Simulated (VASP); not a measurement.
Runs of VASP 6.6.1 on MgZn3O4. The structure is that of space group Pm-3m (No. 221), or close to it. The cells are those of the table. 

| task | cell | k mesh | cutoff (eV) | smearing | gap on the mesh (eV) | pressure (GPa) | relaxed volume (Å³/atom) |
| --- | --- | --- | --- | --- | --- | --- | --- |
| relaxation of cell and atoms | relaxed from a = 4.313 Å, 8 atoms | 6 × 6 × 6 | 600 | gaussian 0.02 eV | 1.00 | -0.1 | 10.06 |
| single point | a = 4.313 Å, 8 atoms | 4 × 4 × 4 | 520 | gaussian 0.1 eV | 1.01 | (a) | - |
| single point | a = 4.313 Å, 8 atoms | 6 × 6 × 6 | 520 | gaussian 0.02 eV | 1.01 | 0.5 | - |
| relaxation of cell and atoms | relaxed from a = 4.598 Å, 8 atoms | 4 × 4 × 4 | 600 | gaussian 0.1 eV | 1.01 | 0.1 | 10.04 |
| single point | a = 4.598 Å, 8 atoms | 4 × 4 × 4 | 520 | gaussian 0.1 eV | 0.23 | (b) | - |

Alike in all rows: level PBE; potentials or basis VASP PAW PBE potentials, release 64 (Mg, Zn, O); no spin polarisation.

Task: Estimate the missing entries.

Result: (a) 0.4; (b) -20.1.

Caveats: the volume moved by over 15 % at a fixed basis, so the end points are rough (some runs).

A k mesh can miss the band edges.

Wall times with 8 atoms in the input: PBE single point (3 runs), 29 to 65 s each; PBE cell relaxation (2 runs), 2.3 to 2.4 min each. They ran on one MPI rank of Intel Xeon Platinum 8488C (Sapphire Rapids). Launch command: `mpirun -np 1 vasp_std > vasp.out`. Each time covers all that its run computed. The hosts were shared with other jobs.
